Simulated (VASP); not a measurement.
Here is a VASP 6.6.1 calculation.

File INCAR:

```
PREC = Accurate
ENCUT = 750
EDIFF = 1E-6
ISMEAR = 0
SIGMA = 0.02
LREAL = False
LASPH = True
NELM = 120
ALGO = Normal
ISIF = 2
LWAVE = False
LCHARG = True
GGA = PS
LELF = True
LVHAR = True
NBANDS = 13
GGA_COMPAT = False
```

The input KPOINTS:

```
Automatic mesh
0
Gamma
  10 10 10
```

Contents of POSCAR:

```
Li2Se
1.0
    0.0000000000      2.6160820798      2.6160820798
    2.6160820798      0.0000000000      2.6160820798
    2.6160820798      2.6160820798      0.0000000000
Li Se
2 1
Direct
    0.2500000000      0.2500000000      0.2500000000
    0.7500000000      0.7500000000      0.7500000000
    0.0000000000      0.0000000000      0.0000000000
```

Potentials or basis: VASP PAW PBE potentials, release 64 (Li_sv, Se).

Launch:

```bash
$ cat potpaw_PBE.64/Li_sv/POTCAR potpaw_PBE.64/Se/POTCAR > POTCAR
$ mpirun -np 1 vasp_std > vasp.out
```

(1) Estimate the pressure.

(2) Predict the band gap on the k mesh.

Results:

(1) 28.7 GPa.

(2) 2.20 eV, indirect (least direct gap 4.79 eV).

Caveat: the cell differs from its parent crystal (O replaced by Se, lengths x 1.101, strained); the PAW data sets were made with another functional, which shifts forces and pressure a little.

Run time: the PBEsol single point behind this (3 atoms in its input) took 64 s of wall time on one MPI rank of Intel Xeon 8259CL. The host was shared with other jobs, which can slow a run.
